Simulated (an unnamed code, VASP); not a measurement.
BaGaSiCl in VASP and in the unnamed code

```
Ba Ga Si Cl
1.0
     4.90690    0.00000    0.00000
     0.00000    4.90690    0.00000
     0.00000    0.00000    5.58634
Ba Ga Si Cl
1 1 1 1
Direct
  0.50000 0.50000 0.50000
  0.00000 0.00000 0.00000
  0.00000 0.00000 0.50000
  0.50000 0.50000 0.00000
```

Alike in both runs: functional PBE; k mesh 3 × 3 × 3; occupations gaussian, width 0.15 eV; no spin polarisation.

The unnamed code relaxed the structure, and its values are those at the end. VASP's run is a single point on that final structure, the one shown.

```csv
,VASP,unnamed code
version,VASP 6.6.1,unnamed code
potentials or method,"VASP PAW PBE potentials, release 64 (Ba_sv, Ga_d, Si, Cl)","scalar-relativistic, plane waves, PAW"
plane-wave cutoff (eV),500,420
valence electrons in the cell,34,34
```

|  | VASP | unnamed code | unnamed code less VASP |
| --- | --- | --- | --- |
| gap on the k mesh at the Fermi level (eV) | none | none | - |
| pressure (GPa) | 0.3 | -0.1 | -0.37 |

A gap of «none» marks a metal or a gap that the smearing closes. The functional is the same, so the differences come from potentials, cutoffs and numerics.

The k mesh is coarse, so the values compare programs but aren't converged. Spin-orbit coupling is off throughout.

Run times:

- unnamed code: 21 s of wall time on 1 thread of an Arm Neoverse N1, started by `dft run input.yaml --threads 1 --pin off --max-ram 2560MiB --backend cpu --events-out ev --progress --plain --runs-dir out`.

Each run was timed once on a shared host, so it is rough. The unnamed code's time covers its whole relaxation, of 6 steps. The unnamed code was a development build. These times show the scale of the cost.
